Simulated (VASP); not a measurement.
## Ag: single point with PBE

Ag:

```
CELL_PARAMETERS angstrom
0.00000 2.04310 2.07375
2.04310 0.00000 2.07375
2.04310 2.04310 0.00000
ATOMIC_POSITIONS crystal
Ag 0.00000 0.00000 0.00000
```

This cell differs from its parent crystal: strain +0.000 along x and y, +0.015 along z.

| Item | Value |
| --- | --- |
| Program | VASP 6.6.1 |
| Task | single point |
| Functional | PBE |
| Potentials or basis | VASP PAW PBE potentials, release 64 (Ag) |
| Cutoff | 520 eV |
| k mesh | 20 × 20 × 20 |
| Occupations | gaussian, width 0.15 eV |
| Spin | no spin polarisation |

| Item | Value |
| --- | --- |
| Pressure | 2.8 GPa |
| Band gap on the k mesh | zero (an odd number of electrons rules out a gap without spin polarisation) |

Stress tensor (GPa, compression positive):
```
3.04 0.00 0.00
0.00 3.04 0.00
0.00 0.00 2.44
```

Levels at points of the mesh, in eV from the Fermi level:
| k point | band 2 | band 3 | band 4 | band 5 | band 6 | band 7 | band 8 | band 9 | band 10 | band 11 |
| --- | --- | --- | --- | --- | --- | --- | --- | --- | --- | --- |
| (0.00, 0.00, 0.00) | -4.82 | -4.73 | -4.73 | -3.80 | -3.71 | 15.98 | 19.34 | 19.53 | 19.53 | 24.24 |
| (0.50, 0.00, 0.00) | -4.83 | -4.74 | -3.00 | -2.96 | -0.37 | 3.51 | 15.20 | 17.55 | 17.88 | 22.46 |
| (0.50, 0.50, 0.00) | -6.22 | -3.01 | -2.78 | -2.78 | 1.44 | 6.37 | 10.76 | 10.76 | 17.16 | 17.22 |
| (0.50, 0.00, 0.50) | -6.22 | -3.01 | -2.81 | -2.74 | 1.70 | 6.74 | 10.48 | 10.50 | 16.91 | 16.96 |

Wall time 35 s on 1 thread of Intel(R) Xeon(R) 6975P-C (Granite Rapids) (shared host), peak memory 0.25 GiB.

Caveat: the cell differs from its parent crystal (strain +0.000 along x and y, +0.015 along z).
